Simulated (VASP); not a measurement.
Set up this calculation in VASP 6.6.1, as the native input.

```yaml
Task: single point
Functional: LDA
Potentials_or_basis: VASP PAW PBE potentials, release 64 (Eu)
Cutoff: 600 eV
k_mesh: 9 × 9 × 9
Occupations: methfessel-paxton, width 0.1 eV
Spin: collinear spin, ferromagnetic start
Starting_moments: "[9.1] μB"
Dipole_correction: no
Further_INCAR_settings: ALGO = Normal; EDIFF = 1e-06; NBANDS = 18
```

The structure of Eu lies in POSCAR:

```
Eu
1.0
   -2.3030000000      2.3030000000      2.3030000000
    2.3030000000     -2.3030000000      2.3030000000
    2.3030000000      2.3030000000     -2.3030000000
Eu
1
Direct
    0.0000000000      0.0000000000      0.0000000000
```

One way to write it, as run:

INCAR

```
SYSTEM = Eu
PREC = Accurate
ENCUT = 600
EDIFF = 1E-6
ISMEAR = 1
SIGMA = 0.1
LREAL = .False.
LASPH = .True.
NELM = 200
ALGO = Normal
ISIF = 2
LWAVE = .False.
LCHARG = .True.
ISPIN = 2
MAGMOM = 9.1
LORBIT = 11
LMAXMIX = 6
GGA = CA
LELF = .True.
LVHAR = .True.
NBANDS = 18
GGA_COMPAT = .False.
```

KPOINTS

```
regular mesh
0
Gamma
  9 9 9
  0 0 0
```

Potentials or basis: VASP PAW PBE potentials, release 64 (Eu).

Command:

```console
$ cat potpaw_PBE.64/Eu/POTCAR > POTCAR
$ mpirun -np 1 vasp_std > vasp.out
```

Results of the run:

```yaml
Pressure: -3.9 GPa
Net_moment: 7.24 μB per cell
Site_moments: Eu +6.70 μB
Valence_electrons_inside_the_program's_atomic_spheres: Eu 14.66
```

Caveat: the cell stands under tension; the PAW data sets were made with another functional, which shifts forces and pressure a little.

Wall time 2 min on 1 thread of Intel Xeon 8259CL, on a shared host, peak memory 0.21 GiB.
